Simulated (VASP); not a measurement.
# Nd3Si2I (P6/mmm) in VASP: a series of runs

The runs below take Nd3Si2I through relaxation of cell and atoms, with PBE.

Program: VASP 6.6.1. These are calculated values, not measurements. Logs are shortened: lines on timing, memory, paths and dates and some standing lists are left out, and cuts for length are marked.

## Step 1: The cell of the first run

Symmetry: P6/mmm, No. 191, hexagonal system. Conventional cell: a = 4.601 Å, b = 4.601 Å, c = 10.817 Å, α = 90.00°, β = 90.00°, γ = 120.00°. Within 3.5 Å of Nd (site symmetry 6mm) lie 1 Nd at 2.63 Å and 1 I at 2.78 Å. Within 3.5 Å of Nd (site symmetry 6/mmm) lie 2 Nd at 2.63 Å and 6 Si at 2.66 Å. Within 3.5 Å of Si (site symmetry -6m2) lie 3 Si at 2.66 Å and 3 Nd at 2.66 Å. Within 3.7 Å of I (site symmetry 6/mmm) lie 2 Nd at 2.78 Å.

The cell was generated, and may not be a known phase.

## Step 2: Relaxation of cell and atoms, PBE

The input, INCAR:

```
SYSTEM = Nd3Si2I
ALGO = Normal ; EDIFF = 1E-7
EDIFFG = -0.08 ; ENCUT = 500
GGA = PE ; GGA_COMPAT = .FALSE.
IBRION = 2 ; ISIF = 3
ISMEAR = 0 ; LASPH = .TRUE.
LCHARG = .FALSE. ; LMAXMIX = 6
LREAL = .FALSE. ; LWAVE = .FALSE.
NELM = 200 ; NELMIN = 4
NSW = 36 ; PREC = Accurate
SIGMA = 0.15
```

The input, KPOINTS:

```
k-points
0
G
  3 3 1
  0 0 0
```

The input, POSCAR:

```
Nd3Si2I
1.0
    4.6006639600      0.0000000000      0.0000000000
   -2.3003319800      3.9842918600      0.0000000000
    0.0000000000      0.0000000000     10.8166833700
Nd Si I
3 2 1
Direct
    0.0000000000      0.0000000000      0.7427412200
    0.0000000000      0.0000000000      0.2572587800
    0.0000000000      0.0000000000      0.5000000000
    0.3333333300      0.6666666700      0.5000000000
    0.6666666700      0.3333333300      0.5000000000
    0.0000000000      0.0000000000      0.0000000000
```

Potentials or basis: VASP PAW PBE potentials, release 64 (Nd_3, Si, I), 4f in core.

The run is started by

```sh
cat potpaw_PBE.64/Nd_3/POTCAR potpaw_PBE.64/Si/POTCAR potpaw_PBE.64/I/POTCAR > POTCAR
mpirun -np 1 vasp_std > vasp.out
```

OUTCAR:

```text
SYSTEM = Nd3Si2I
   EDIFF = 1E-7
   EDIFFG = -0.08
   ENCUT = 500
   GGA = PE
   IBRION = 2
   ISIF = 3
   ISMEAR = 0
   LASPH = .TRUE.
   LREAL = .FALSE.
   NELM = 200
   NELMIN = 4
   NSW = 36
   PREC = Accurate

 ion  position               nearest neighbor table
   1  0.000  0.000  0.743-   3 2.63   6 2.78
   2  0.000  0.000  0.257-   3 2.63   6 2.78
   3  0.000  0.000  0.500-   1 2.63   2 2.63   4 2.66   5 2.66   4 2.66   5 2.66   5 2.66   4 2.66

   4  0.333  0.667  0.500-   5 2.66   3 2.66   5 2.66   3 2.66   3 2.66   5 2.66
   5  0.667  0.333  0.500-   4 2.66   3 2.66   4 2.66   3 2.66   3 2.66   4 2.66
   6  0.000  0.000  0.000-   1 2.78   2 2.78

  LATTYP: Found a hexagonal cell.
 ALAT       =     4.6006639600
 C/A-ratio  =     2.3511135488

  Lattice vectors:

 A1 = (   4.6006639600,   0.0000000000,   0.0000000000)
 A2 = (  -2.3003319800,   3.9842918600,   0.0000000000)
 A3 = (   0.0000000000,   0.0000000000,  10.8166833700)

Analysis of symmetry for initial positions (statically):
=====================================================================
 Subroutine PRICEL returns:
 Original cell was already a primitive cell.

 Routine SETGRP: Setting up the symmetry group for a
 hexagonal supercell.

 Subroutine GETGRP returns: Found 24 space group operations
 (whereof 24 operations were pure point group operations)
 out of a pool of 24 trial point group operations.

The static configuration has the point symmetry D_6h.

Analysis of symmetry for dynamics (positions and initial velocities):
=====================================================================
 Subroutine PRICEL returns:
 Original cell was already a primitive cell.

 Routine SETGRP: Setting up the symmetry group for a
 hexagonal supercell.

 Subroutine GETGRP returns: Found 24 space group operations
 (whereof 24 operations were pure point group operations)
 out of a pool of 24 trial point group operations.

The dynamic configuration has the point symmetry D_6h.

 Subroutine INISYM returns: Found 24 space group operations
 (whereof 24 operations are pure point group operations),
 and found     1 'primitive' translations

----------------------------------------------------------------------------------------

                                     Primitive cell

  volume of cell :     198.2740

  direct lattice vectors                    reciprocal lattice vectors
     4.600663960  0.000000000  0.000000000     0.217359931  0.125492815  0.000000000
    -2.300331980  3.984291860  0.000000000     0.000000000  0.250985629  0.000000000
     0.000000000  0.000000000 10.816683370     0.000000000  0.000000000  0.092449780

  length of vectors
     4.600663960  4.600663957 10.816683370     0.250985629  0.250985629  0.092449780

  position of ions in fractional coordinates (direct lattice)
     0.000000000  0.000000000  0.742741220
     0.000000000  0.000000000  0.257258780
     0.000000000  0.000000000  0.500000000
     0.333333330  0.666666670  0.500000000
     0.666666670  0.333333330  0.500000000
     0.000000000  0.000000000  0.000000000

  ion indices of the primitive-cell ions
   primitive index   ion index
                 1           1
                 2           2
                 3           3
                 4           4
                 5           5
                 6           6

----------------------------------------------------------------------------------------

 KPOINTS: k-points

Automatic generation of k-mesh.
 Grid dimensions read from file:
 generate k-points for:    3    3    1

 Generating k-lattice:

  Cartesian coordinates                     Fractional coordinates (reciprocal lattice)
     0.072453310  0.041830938  0.000000000     0.333333333 -0.000000000  0.000000000
     0.000000000  0.083661876  0.000000000     0.000000000  0.333333333  0.000000000
     0.000000000  0.000000000  0.092449780     0.000000000  0.000000000  1.000000000

  Length of vectors
     0.083661876  0.083661876  0.092449780

  Shift w.r.t. Gamma in fractional coordinates (k-lattice)
     0.000000000  0.000000000  0.000000000

 Subroutine IBZKPT returns following result:
 ===========================================

 Found      3 irreducible k-points:

 Following reciprocal coordinates:
            Coordinates               Weight
  0.000000  0.000000  0.000000      1.000000
  0.333333  0.000000  0.000000      6.000000
  0.333333  0.333333  0.000000      2.000000
   k-points           NKPTS =      3   k-points in BZ     NKDIM =      3   number of bands    NBANDS=     28
   number of dos      NEDOS =    301   number of ions     NIONS =      6
   total plane-waves  NPLWV = 103680
   dimension x,y,z NGX =    36 NGY =   36 NGZ =   80
   dimension x,y,z NGXF=    72 NGYF=   72 NGZF=  160
   ions per type =               3   2   1
   NGX,Y,Z   is equivalent  to a cutoff of  13.01, 13.01, 12.30 a.u.
   NGXF,Y,Z  is equivalent  to a cutoff of  26.02, 26.02, 24.59 a.u.
 SYSTEM =  Nd3Si2I
   PREC   = accura    normal or accurate (medium, high low for compatibility)
   ISTART =      0    job   : 0-new  1-cont  2-samecut
   ICHARG =      2    charge: 1-file 2-atom 10-const
   ISPIN  =      1    spin polarized calculation?
   LNONCOLLINEAR =      F non collinear calculations
   LSORBIT =      F    spin-orbit coupling
   LASPH  =      T    aspherical Exc in radial PAW
   ENCUT  =  500.0 eV  36.75 Ry    6.06 a.u.   8.39  8.39 19.72*2*pi/ulx,y,z
   NELM   =    200;   NELMIN=  4; NELMDL= -5     # of ELM steps
   EDIFF  = 0.1E-06   stopping-criterion for ELM
   LREAL  =      F    real-space projection
   EDIFFG = -.8E-01   stopping-criterion for IOM
   NSW    =     36    number of steps for IOM
   IBRION =      2    ionic relax: 0-MD 1-quasi-New 2-CG
   NFREE  =      1    steps in history (QN), initial steepest desc. (CG)
   ISIF   =      3    stress and relaxation
   ISYM   =      2    0-nonsym 1-usesym 2-fastsym
   POTIM  = 0.5000    time-step for ionic-motion
   TEBEG  =    0.0;   TEEND  =   0.0 temperature during run
   PSTRESS=    0.0 pullay stress
   NELECT =      48.0000    total number of electrons
   NUPDOWN=      -1.0000    fix difference up-down
   EMIN   =  10.00;   EMAX   =-10.00  energy-range for DOS
   EFERMI =   0.00;   METHOD = LEGACY
   ISMEAR =     0;   SIGMA  =   0.15  broadening in eV -4-tet -1-fermi 0-gaus
   EFERMI_NEDOS =   21; number of points for ismear=-14 and -15
   IALGO  =     38    algorithm
   IMIX   =      4    mixing-type and parameters
     AMIX     =   0.40;   BMIX     =  1.00
     AMIX_MAG =   1.60;   BMIX_MAG =  1.00
  volume/ion in A,a.u.               =      33.05       223.00
  Fermi-wavevector in a.u.,A,eV,Ry     =   1.020313  1.928112 14.164184  1.041038
  Thomas-Fermi vector in A             =   2.153875
   LORBIT       =      0    0 simple, 1 ext, 2 COOP (PROOUT), +10 PAW based schemes
   GGA     = PE    functional components
   LHFCALC =     F    Hartree Fock is set to
   AEXX    =    0.0000 exact exchange contribution
   IVDW    =     0    specifies the selected vdW correction
   LEPSILON=     F    determine dielectric tensor
   LRPA    =     F    only Hartree local field effects (RPA)
 conjugate gradient relaxation of ions
 non-spin polarized calculation
 Gauss-broadening in eV      SIGMA  =   0.15
  energy-cutoff  :      500.00
  volume of cell :      198.27
 maximum number of plane-waves:      5085
 NGX is ok and might be reduce to    36
   NGX = 17   NGY = 17   NGZ = 39

--------------------------------------- Ionic step        1  -------------------------------------------

 number of electron      48.0000000 magnetization

 Free energy of the ion-electron system (eV)
  ---------------------------------------------------
  ext. energy  EPLUGINS =         0.00000000
  ---------------------------------------------------
  free energy    TOTEN  =       -21.89807813 eV

  energy without entropy =      -21.76683380  energy(sigma->0) =      -21.83245596

------------------------ aborting loop because EDIFF is reached ----------------------------------------

  FORCE on cell =-STRESS in cart. coord.  units (eV):
  Direction    XX          YY          ZZ          XY          YZ          ZX
  --------------------------------------------------------------------------------------
  -------------------------------------------------------------------------------------
  Total        8.8743757      8.8743757     16.9626262      0.0000000      0.0000000      0.0000000
  in kB       71.7104782     71.7104780    137.0685755      0.0000000      0.0000000      0.0000000
  external PRESSURE =      93.4965106 kB  Pullay stress =       0.0000000 kB
[... 225 lines left out ...]
  energy  without entropy=      -23.2587968658  energy(sigma->0) =      -23.32911776

--------------------------------------- Ionic step        7  -------------------------------------------

 number of electron      48.0000002 magnetization

 Free energy of the ion-electron system (eV)
  ---------------------------------------------------
  ext. energy  EPLUGINS =         0.00000000
  ---------------------------------------------------
  free energy    TOTEN  =       -23.40926353 eV

  energy without entropy =      -23.27079363  energy(sigma->0) =      -23.34002858

 E-fermi :   2.4702     XC(G=0):  -7.7976

 val. band max:        2.4461107217   @ k =   0.3333   0.0000   0.0000
 cond. band min:       2.5230812332   @ k =   0.3333   0.3333   0.0000
 fundamental gap:      0.0769705114
 Fermi energy:         2.4702179992

 k-point     1 :       0.0000    0.0000    0.0000
  band No.  band energies     occupation
      1     -36.8427      2.00000
      2     -36.8396      2.00000
      3     -34.5688      2.00000
      4     -18.0651      2.00000
      5     -17.9526      2.00000
      6     -17.9526      2.00000
[... 20 lines left out ...]
     27       3.2206      0.00000
     28       3.2206      0.00000

 k-point     2 :       0.3333    0.0000    0.0000
  band No.  band energies     occupation
      1     -36.8418      2.00000
      2     -36.8387      2.00000
      3     -34.5661      2.00000
      4     -18.0607      2.00000
      5     -17.9785      2.00000
      6     -17.9729      2.00000
[... 20 lines left out ...]
     27       3.1217      0.00000
     28       3.1471      0.00000

 k-point     3 :       0.3333    0.3333    0.0000
  band No.  band energies     occupation
      1     -36.8414      2.00000
      2     -36.8382      2.00000
      3     -34.5647      2.00000
      4     -18.0585      2.00000
      5     -17.9769      2.00000
      6     -17.9769      2.00000
[... 53 lines left out ...]
  FREE ENERGIE OF THE ION-ELECTRON SYSTEM (eV)
  ---------------------------------------------------
  free  energy   TOTEN  =       -23.4092635280 eV

  energy  without entropy=      -23.2707936326  energy(sigma->0) =      -23.34002858

 reached required accuracy - stopping structural energy minimisation
```

Wall time 1.7 min (1 thread of Intel Xeon 6975P-C (Granite Rapids), shared host); peak memory 0.33 GiB.

Results:

| Quantity | Value |
| --- | --- |
| Free energy | -23.4093 eV |
| Relaxed volume | 42.84 Å³/atom |
| Relaxed cell | a = 4.914 Å, b = 4.914 Å, c = 12.294 Å, α = 90.00°, β = 90.00°, γ = 120.00° |
| Space group after relaxing (to 0.1 Å) | P6/mmm (No. 191) |
| Energy gained by relaxing | 251.9 meV/atom |
| Ionic steps | 7 |
| Pressure after relaxing | 0.0 GPa |
| Largest force after relaxing | 0.020 eV/Å |
| Band gap on the k mesh | zero (bands 24 and 25 overlap by 0.08 eV) |

Forces on the atoms (eV/Å):
```
Nd   0.000  0.000 -0.020
Nd   0.000  0.000  0.020
Nd   0.000  0.000  0.000
Si   0.000  0.000  0.000
Si   0.000  0.000  0.000
I    0.000  0.000  0.000
```

The path:
```tsv
step	energy change (eV)	largest force (eV/Å)	pressure (GPa)	volume (Å³)
1	0.0000	0.1661	9.35	198.27
2	-1.4635	0.4746	-0.26	258.62
3	-1.4670	0.4452	0.11	254.41
4	-1.4671	0.4544	0.00	255.62
5	-1.4845	0.3498	-0.06	256.51
6	-1.5014	0.0807	-0.17	258.50
7	-1.5112	0.0199	0.00	257.07
```

Final structure:
```cif
data_structure
_symmetry_space_group_name_H-M 'P 1'
_symmetry_Int_Tables_number 1
_cell_length_a 4.9137
_cell_length_b 4.9137
_cell_length_c 12.2943
_cell_angle_alpha 90.000
_cell_angle_beta 90.000
_cell_angle_gamma 120.000
_cell_volume 257.07
loop_
_atom_site_label
_atom_site_type_symbol
_atom_site_fract_x
_atom_site_fract_y
_atom_site_fract_z
_atom_site_occupancy
Nd1 Nd 0.00000 0.00000 0.74966 1
Nd2 Nd 0.00000 0.00000 0.25034 1
Nd3 Nd 0.00000 0.00000 0.50000 1
Si1 Si 0.33333 0.66667 0.50000 1
Si2 Si 0.66667 0.33333 0.50000 1
I1 I 0.00000 0.00000 0.00000 1
```

Caveat: the k points lie up to 0.51 Å⁻¹ apart in the final cell; the volume moved by over 15 % at a fixed basis, so the end points are rough; spin-orbit coupling is left out, which moves the levels of the heavy elements; the 4f electrons are frozen in the core, so they carry no moment and show no levels; the run has no spin polarisation. Spin polarisation is off, so any magnetic state and its effect on volume and gap are missing.

## Step 3: Relaxation of cell and atoms, PBE

This run uses another cell than the first one, of 26.17 Å³/atom.

The input, INCAR:

```
SYSTEM = Nd3Si2I
  PREC = Accurate
  ENCUT = 500
  EDIFF = 1E-7
  ISMEAR = 0
  SIGMA = 0.15
  LREAL = .FALSE.
  LASPH = .TRUE.
  NELM = 200
  ALGO = Normal
  ISIF = 3
  LWAVE = .FALSE.
  LCHARG = .FALSE.
  GGA = PE
  IBRION = 2
  NSW = 36
  EDIFFG = -0.08
  GGA_COMPAT = .FALSE.
  NELMIN = 4
  LMAXMIX = 6
```

The input, KPOINTS:

```
regular mesh
0
G
  2 2 3
  0 0 0
```

The input, POSCAR:

```
Nd3Si2I
1.0
    6.4942309200      0.0000000000      0.0000000000
   -3.2471154600      5.6241689500      0.0000000000
    0.0000000000      0.0000000000      4.2983934800
Nd Si I
3 2 1
Direct
    0.5000000000      0.0000000000      0.5000000000
    0.0000000000      0.5000000000      0.5000000000
    0.5000000000      0.5000000000      0.5000000000
    0.6666666700      0.3333333300      0.0000000000
    0.3333333300      0.6666666700      0.0000000000
    0.0000000000      0.0000000000      0.0000000000
```

Potentials or basis: VASP PAW PBE potentials, release 64 (Nd_3, Si, I), 4f in core.

The run is started by

```sh
cat potpaw_PBE.64/Nd_3/POTCAR potpaw_PBE.64/Si/POTCAR potpaw_PBE.64/I/POTCAR > POTCAR
mpirun -np 1 vasp_std > vasp.out
```

It took 97 s on 1 thread of Intel Xeon 6975P-C (Granite Rapids), shared host; peak memory 0.27 GiB.

Results (log left out):

```
Free energy                           : -28.7874 eV
Relaxed volume                        : 34.10 Å³/atom
Relaxed cell                          : a = 7.729 Å, b = 7.729 Å, c = 3.954 Å, α = 90.00°, β = 90.00°, γ = 120.00°
Space group after relaxing (to 0.1 Å) : P6/mmm (No. 191)
Energy gained by relaxing             : 472.3 meV/atom
Ionic steps                           : 8
Pressure after relaxing               : 0.1 GPa
Band gap on the k mesh                : zero (bands 24 and 25 overlap by 0.01 eV)
```

Stress tensor (GPa, compression positive):
```
 0.21  0.00  0.00
 0.00  0.21  0.00
 0.00  0.00 -0.27
```

The path:
```
step  energy change (eV)  largest force (eV/Å)  pressure (GPa)  volume (Å³)
   1              0.0000                0.0000           11.64       157.00
   2             -1.7116                0.0000           -1.44       204.06
   3             -1.7125                0.0000           -1.87       206.53
   4             -2.6499                0.0000           -2.65       218.00
   5             -2.6781                0.0000           -2.74       219.24
   6             -2.8050                0.0000            1.40       198.63
   7             -2.8272                0.0000            0.11       204.02
   8             -2.8336                0.0000            0.05       204.58
```

Final structure:
```yaml
crystal:
  lattice:
    - [7.72918, 0.00000, 0.00000]
    - [-3.86459, 6.69367, 0.00000]
    - [0.00000, 0.00000, 3.95434]
  atoms:
    - { symbol: Nd, position: [0.50000, 0.00000, 0.50000] }
    - { symbol: Nd, position: [0.00000, 0.50000, 0.50000] }
    - { symbol: Nd, position: [0.50000, 0.50000, 0.50000] }
    - { symbol: Si, position: [0.66667, 0.33333, 0.00000] }
    - { symbol: Si, position: [0.33333, 0.66667, 0.00000] }
    - { symbol: I, position: [0.00000, 0.00000, 0.00000] }
```

Levels at points of the mesh, in eV from the Fermi level:
```tsv
k point	band 21	band 22	band 23	band 24	band 25	band 26	band 27	band 28
(0.00, 0.00, 0.00)	-1.14	-0.76	0.05	0.05	0.05	0.64	0.64	1.69
(0.50, 0.00, 0.00)	-1.17	-0.71	-0.59	-0.27	0.04	0.71	1.19	1.23
```

Caveat: the k points lie up to 0.53 Å⁻¹ apart in the final cell; the volume moved by over 15 % at a fixed basis, so the end points are rough; spin-orbit coupling is left out, which moves the levels of the heavy elements; the 4f electrons are frozen in the core, so they carry no moment and show no levels; the run has no spin polarisation. Spin polarisation is off, so any magnetic state and its effect on volume and gap are missing.

The gap in the log of VASP goes by the Fermi energy; the results here count the filled bands.